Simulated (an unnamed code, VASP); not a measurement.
## RbW2: VASP beside the unnamed code

```
Rb W
1.0
     4.18450    0.00000    0.00000
    -2.09225    3.62389    0.00000
     0.00000    0.00000    4.51815
Rb W
1 2
Direct
  0.00000 0.00000 0.00000
  0.33333 0.66667 0.50000
  0.66667 0.33333 0.50000
```

Alike in both runs: task relaxation of cell and atoms; functional PBE; k mesh 6 × 6 × 4; occupations gaussian, width 0.1 eV; no spin polarisation.

```csv
,VASP,unnamed code
version,VASP 6.6.1,unnamed code
potentials or method,"VASP PAW PBE potentials, release 64 (Rb_sv, W_sv), cutoff 600 eV","scalar-relativistic, plane waves, PAW"
valence electrons in the cell,37,37
```

|  | VASP | unnamed code | unnamed code less VASP |
| --- | --- | --- | --- |
| gap on the k mesh at the Fermi level, each at its own relaxed structure (eV) | none | none | - |
| relaxed volume (Å³/atom) | 31.72 | 31.58 | -0.137 |
| relaxed length of the cell vector where the two differ most in proportion (Å) | 4.209 | 4.201 | -0.0078 |

A gap of «none» marks a metal or a gap that the smearing closes.

Neither program's run includes spin-orbit coupling. Noted on VASP's run: the volume moved by over 15 %.

How long it took:

|  | VASP | unnamed code |
| --- | --- | --- |
| wall time | not given | 25 s |
| run on | 1 core | 1 thread |
| processor | AMD EPYC 9R45 (Zen 5) | Arm Neoverse V2 |
| launch command | `mpirun -np 1 vasp_std > vasp.out` | `dft run input.yaml --threads 1 --pin off --max-ram 2560MiB --backend cpu --events-out ev --progress --plain --runs-dir out` |

Each time is that of a single run on a host shared with other jobs, which can slow it. The unnamed code's time covers its whole relaxation, of 13 steps. The unnamed code was a development build. These times show the scale of the cost.
